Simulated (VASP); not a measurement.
Write the native input for VASP 6.6.1 that does the following.

* Task: single point
* Functional: LDA
* Potentials or basis: VASP PAW LDA potentials, release 64 (Mo_sv)
* Cutoff: 520 eV
* k mesh: 13 × 13 × 1
* Occupations: fermi-dirac, width 0.05 eV
* Spin: no spin polarisation
* Dipole correction: yes
* Further INCAR settings: ALGO = Normal; EDIFF = 1e-07; NBANDS = 43

The structure of Mo lies in POSCAR:

```
Mo
1.0
    2.6943125793      0.0000000000      0.0000000000
   -0.8981041931      2.5402222606      0.0000000000
    0.0000000000      0.0000000000     24.7996000000
Mo
5
Direct
    0.0000000000      0.0000000000      0.3225860896
    0.5000000000      0.5000000000      0.4112930445
    0.0000000000      0.0000000000      0.5000000000
    0.5000000000      0.5000000000      0.5887069555
    0.0000000000      0.0000000000      0.6774139104
```

One way to write it, as run:

INCAR

```
SYSTEM = Mo
PREC = Accurate
ENCUT = 520
EDIFF = 1E-7
ISMEAR = -1
SIGMA = 0.05
LREAL = .FALSE.
LASPH = .TRUE.
NELM = 60
ALGO = Normal
ISIF = 2
LWAVE = .FALSE.
LCHARG = .FALSE.
LDIPOL = .TRUE.
IDIPOL = 3
DIPOL = 0.5 0.5 0.500
NBANDS = 43
```

KPOINTS

```
Automatic mesh
0
G
  13 13 1
  0 0 0
```

Potentials or basis: VASP PAW LDA potentials, release 64 (Mo_sv).

Run with:

```bash
$ cat potpaw_LDA.64/Mo_sv/POTCAR > POTCAR
$ mpirun -np 1 vasp_std > vasp.out
```

It gave:

| Quantity | Value |
| --- | --- |
| Largest force | 0.654 eV/Å |
| Band gap on the k mesh | zero (bands 35 and 36 overlap by 2.35 eV) |

Run time: 10 min on 1 thread of Intel Xeon 8259CL, with other jobs on the host, peak memory 0.37 GiB.
